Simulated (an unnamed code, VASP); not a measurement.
# One calculation of Sc3As, two programs

```
CELL_PARAMETERS angstrom
-1.79587 2.32778 5.13050
1.79587 -2.32778 5.13050
1.79587 2.32778 -5.13050
ATOMIC_POSITIONS crystal
Sc 0.29123 0.79123 0.50000
Sc 0.70877 0.20877 0.50000
Sc 0.00000 0.00000 0.00000
As 0.50000 0.50000 0.00000
```

Change from the starting cell: the structure that the rattled cell fell into.

Alike in both runs: functional PBE; k mesh 6 × 6 × 6; occupations gaussian, width 0.1 eV; no spin polarisation.

The unnamed code relaxed the structure, and its values are those at the end. VASP's run is a single point on that final structure, the one shown.

```csv
,VASP,unnamed code
version,VASP 6.6.1,unnamed code
potentials or method,"VASP PAW PBE potentials, release 64 (Sc_sv, As)","scalar-relativistic, plane waves, PAW"
plane-wave cutoff (eV),520,420
valence electrons in the cell,38,48
```

The unnamed code gave:

```
gap on the k mesh at the Fermi level (eV) : none
pressure (GPa)                            : -0.1
rms of the force components (eV/Å)        : 0.006
```

Q: Which values does VASP return?

A: gap on the k mesh at the Fermi level (eV): none; pressure (GPa): 0.1; rms of the force components (eV/Å): 0.000.

A gap of «none» marks a metal or a gap that the smearing closes. The functional is the same, so the differences come from potentials, cutoffs and numerics. VASP's potentials hold 38 valence electrons a cell and the unnamed code's 48, so a difference there can come from the potentials and not from the codes.

The k mesh is coarse, so the values compare programs but aren't converged.

How long it took:

- unnamed code: 24 s of wall time on 1 thread of an Intel Xeon 6975P-C (Granite Rapids), started by `dft run input.yaml --threads 1 --pin off --max-ram 2560MiB --backend cpu --events-out ev --progress --plain --runs-dir out`.

Each time is that of a single run on a shared host, so it is rough. The unnamed code's time covers its whole relaxation, of 6 steps. The unnamed code was a development build. These times show the scale of the cost.
